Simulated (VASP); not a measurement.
Input of a VASP 6.6.1 run:

INCAR

```
SYSTEM = BP
ALGO = Normal ; DIPOL = 0.5 0.5 0.500
EDIFF = 1E-6 ; ENCUT = 420
GGA = CA ; GGA_COMPAT = .FALSE.
IDIPOL = 3 ; ISIF = 2
ISMEAR = 0 ; LASPH = .TRUE.
LCHARG = .FALSE. ; LDIPOL = .TRUE.
LREAL = .FALSE. ; LWAVE = .FALSE.
NBANDS = 11 ; NELM = 120
NELMDL = -8 ; PREC = Accurate
SIGMA = 0.02
```

KPOINTS

```
k-points
0
G
  12 12 1
  0 0 0
```

Contents of POSCAR:

```
BP
1.0
    2.9410000000      0.0000000000      0.0000000000
   -1.4705000000      2.5469807125      0.0000000000
    0.0000000000      0.0000000000     28.0000000000
B P
1 1
Direct
    0.3333333333      0.6666666667      0.5076607143
    0.6666666667      0.3333333333      0.4923392857
```

Potentials or basis: VASP PAW LDA potentials, release 64 (B, P).

Launch:

```bash
$ cat potpaw_LDA.64/B/POTCAR potpaw_LDA.64/P/POTCAR > POTCAR
$ mpirun -np 1 vasp_std > vasp.out
```

Question: What does it give for the band gap on the k mesh?

Answer: 1.04 eV.

Question: What does it give for the largest force?

Answer: 0.709 eV/Å.

Forces in eV/Å, atoms in the order of the input:
```
B    0.000  0.000 -0.709
P    0.000  0.000  0.709
```

Cost: the LDA single point behind this (2 atoms in its input) took 96 s of wall time on one MPI rank of Intel Xeon 8259CL. The host was shared, so the time is rough.
